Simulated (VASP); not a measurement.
Set up this calculation in VASP 6.6.1, as the native input.

* Task: single point
* Functional: r2SCAN
* Potentials or basis: VASP PAW PBE potentials, release 64 (Si, O)
* Cutoff: 520 eV
* k mesh: 8 × 8 × 8
* Occupations: gaussian, width 0.05 eV
* Spin: no spin polarisation
* Dipole correction: no
* Further INCAR settings: ALGO = Normal; EDIFF = 1e-06; NBANDS = 25

Crystal: SiO2.

```xyz
6
Lattice="-2.5429 2.5429 3.4587 2.5429 -2.5429 3.4587 2.5429 2.5429 -3.4587" Properties=species:S:1:pos:R:3 pbc="T T T"
Si    0.0000    0.0000    0.0000
Si    0.0000    2.5429    1.7293
O     1.2715    3.0422    2.5940
O     0.4993    1.2715    0.8647
O    -1.2715    2.0437    2.5940
O    -0.4993    3.8144    0.8647
```

This cell differs from its parent crystal: ratio of the length along z to the lengths across it x 0.92, volume and fractional coordinates fixed.

One way to write it, as run:

POSCAR

```
SiO2
1.0
   -2.5429498631      2.5429498631      3.4586543989
    2.5429498631     -2.5429498631      3.4586543989
    2.5429498631      2.5429498631     -3.4586543989
Si O
2 4
Direct
    0.0000000000      0.0000000000      0.0000000000
    0.7500000000      0.2500000000      0.5000000000
    0.9731664815      0.6250000000      0.8481664815
    0.3750000000      0.2231664815      0.3481664815
    0.7768335185      0.1250000000      0.1518335185
    0.8750000000      0.0268335185      0.6518335185
```

INCAR.step1

```
  PREC = Accurate
  ENCUT = 520
  ISMEAR = 0
  SIGMA = 0.05
  LREAL = False
  LASPH = True
  NELM = 60
  NBANDS = 25
  GGA = PE
  ALGO = Normal
  EDIFF = 1E-4
  LWAVE = True
  LCHARG = False
```

INCAR.step2

```
  PREC = Accurate
  ENCUT = 520
  EDIFF = 1E-6
  ISMEAR = 0
  SIGMA = 0.05
  LREAL = False
  LASPH = True
  NELM = 60
  ALGO = Normal
  ISIF = 2
  LWAVE = False
  LCHARG = False
  METAGGA = R2SCAN
  LMIXTAU = True
  NBANDS = 25
  ISTART = 1
```

KPOINTS

```
regular mesh
0
Gamma
  8 8 8
```

Potentials or basis: VASP PAW PBE potentials, release 64 (Si, O).

Launch:

```console
$ cat potpaw_PBE.64/Si/POTCAR potpaw_PBE.64/O/POTCAR > POTCAR
$ cp INCAR.step1 INCAR
$ mpirun -np 1 vasp_std > vasp.out
$ cp INCAR.step2 INCAR
$ mpirun -np 1 vasp_std > vasp.out
```

It gave:

| Quantity | Value |
| --- | --- |
| Pressure | -0.5 GPa |
| Largest force | 0.114 eV/Å |
| Band gap on the k mesh | 6.53 eV |

Caveat: the PAW data sets were made with another functional, which shifts forces and pressure a little.

Wall time 5.2 min on 1 thread of AMD EPYC 9R45 96-Core Processor (Zen 5), on a shared host, peak memory 0.27 GiB.
